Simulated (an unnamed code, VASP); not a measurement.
**Two plane-wave programs on WSe2**

```
CELL_PARAMETERS angstrom
3.28316 0.00000 0.00000
-1.64158 2.84330 0.00000
0.00000 0.00000 24.22000
ATOMIC_POSITIONS crystal
Se 0.66667 0.33333 0.31532
Se 0.66667 0.33333 0.45171
W 0.33333 0.66667 0.38357
```

Alike in both runs: task single point; functional LDA; k mesh 12 × 12 × 1; occupations gaussian, width 0.04 eV; no spin polarisation.

|  | VASP | unnamed code |
| --- | --- | --- |
| version | VASP 6.6.1 | unnamed code |
| potentials or method | VASP PAW LDA potentials, release 64 (Se, W_sv), cutoff 400 eV | scalar-relativistic, plane waves, PAW |
| valence electrons in the cell | 26 | 46 |

```tsv
	VASP	unnamed code	unnamed code less VASP
gap on the k mesh at the Fermi level (eV)	1.60	1.60	-0.003
least direct gap on the mesh (eV)	1.60	1.60	-0.003
rms of the force components (eV/Å)	0.046	0.017	-0.0286
```

LDA's correlation is that of Perdew and Zunger in VASP and of Perdew and Wang (1992) in the unnamed code. VASP's potentials hold 26 valence electrons a cell and the unnamed code's 46, so a difference there can come from the potentials and not from the codes. The unnamed code's warnings: xc potential rough in thin density.

Neither program's run includes spin-orbit coupling.

How long it took:

- unnamed code: 10 s of wall time on 2 threads of an Intel Xeon Platinum 8259CL (Skylake/Cascade Lake), started by `dft run input.yaml --threads 2 --pin off --max-ram 5120MiB --backend cpu --events-out ev --progress --plain --runs-dir out`.

Each run was timed once on a host shared with other jobs, which can slow it. A run may also have computed things that aren't shown. The unnamed code was a development build.
